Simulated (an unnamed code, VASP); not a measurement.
# Two plane-wave programs on EuS

File INCAR:

```
SYSTEM = EuS
  PREC = Accurate
  ENCUT = 600
  EDIFF = 1E-6
  ISMEAR = 0
  SIGMA = 0.05
  LREAL = .False.
  LASPH = .True.
  NELM = 200
  ALGO = Normal
  ISIF = 2
  LWAVE = .False.
  LCHARG = .True.
  ISPIN = 2
  MAGMOM = 6.87 6.87 -0.07 -0.07
  LORBIT = 11
  LMAXMIX = 6
  LDAU = .True.
  LDAUTYPE = 2
  LDAUL = 3 -1
  LDAUU = 8 0
  LDAUJ = 0 0
  LDAUPRINT = 1
  GGA = PS
  LELF = .True.
  LVHAR = .True.
  NBANDS = 35
  GGA_COMPAT = .False.
```

File KPOINTS:

```
regular mesh
0
Gamma
  6 6 6
  0 0 0
```

File POSCAR:

```
EuS
1.0
    0.0000000000      2.9785018700      2.9785018700
    5.9570037400      2.9785018700      2.9785018700
    5.9570037400      5.9570037400      0.0000000000
Eu S
2 2
Direct
    0.5000000000      0.5000000000      0.0000000000
    0.5000000000      0.5000000000      0.5000000000
    0.0000000000      0.0000000000      0.0000000000
    0.0000000000      0.0000000000      0.5000000000
```

Input for the unnamed code:

```yaml
crystal:
  lattice:
    - [0.0, 2.97850187, 2.97850187]
    - [5.95700374, 2.97850187, 2.97850187]
    - [5.95700374, 5.95700374, 0.0]
  atoms:
    - { symbol: Eu, position: [0.5, 0.5, 0.0], spin: 3.5 }
    - { symbol: S, position: [0.0, 0.0, 0.0] }
    - { symbol: Eu, position: [0.5, 0.5, 0.5], spin: 3.5 }
    - { symbol: S, position: [0.0, 0.0, 0.5] }
basis:
  ecutwfc: 420
  ecutrho_ratio: 4
kpoints:
  mp_grid: { grid: [6, 6, 6] }
hamiltonian:
  xc: pbesol
  hubbard:
    sites: [{ site: 0, l: f, u_eff: 8.0 }, { site: 2, l: f, u_eff: 8.0 }]
scf:
  occupations: { method: gaussian, width: 0.05 }
  lower_state_search: "off"
  max_iter: 150
output:
  forces: true
  stress: true
  eigenvalues: true
  populations: true
  hubbard: { sites: [{ site: 0, l: f }, { site: 2, l: f }] }
magnetization:
  spin_polarized: true
  initial_magnetization: 7.0
  spin_locking: { lock_magnetization: soft, n_iters: 6 }
```

Alike in both runs: task single point; functional PBEsol; k mesh 6 × 6 × 6; occupations gaussian, width 0.05 eV; collinear spin; Hubbard terms Eu f U = 8.0 eV.

|  | VASP | unnamed code |
| --- | --- | --- |
| version | VASP 6.6.1 | unnamed code |
| potentials or method | VASP PAW PBE potentials, release 64 (Eu, S) | scalar-relativistic, plane waves, PAW |
| plane-wave cutoff (eV) | 600 | 420 |
| valence electrons in the cell | 46 | 46 |

```tsv
	VASP	unnamed code	unnamed code less VASP
gap on the k mesh at the Fermi level (eV)	0.78	0.93	+0.148
least direct gap on the mesh (eV)	0.78	0.93	+0.148
pressure (GPa)	-1.2	-1.7	-0.48
net moment per atom (μB)	3.50	3.50	0.000
size of the moment on the site where the two differ most (μB)	6.75	6.87	+0.118
```

VASP's potentials were made for PBE, not for PBEsol. Site moments also hang on the region over which each program counts them. The programs project onto different local orbitals, so the same U acts differently, and such runs can settle in different states. The unnamed code's warnings: stress scf threshold loose.

Neither program's run includes spin-orbit coupling.

Cost of the runs:

- unnamed code: 16 s of wall time on 4 threads of an Arm Neoverse V2, started by `dft run input.yaml --threads 4 --pin off --max-ram 6144MiB --backend cpu --events-out ev --progress --plain --runs-dir out`.

Each time is that of a single run on a shared host, so it is rough. A run may also have computed things that aren't shown. The unnamed code was a development build. These times show the scale of the cost.
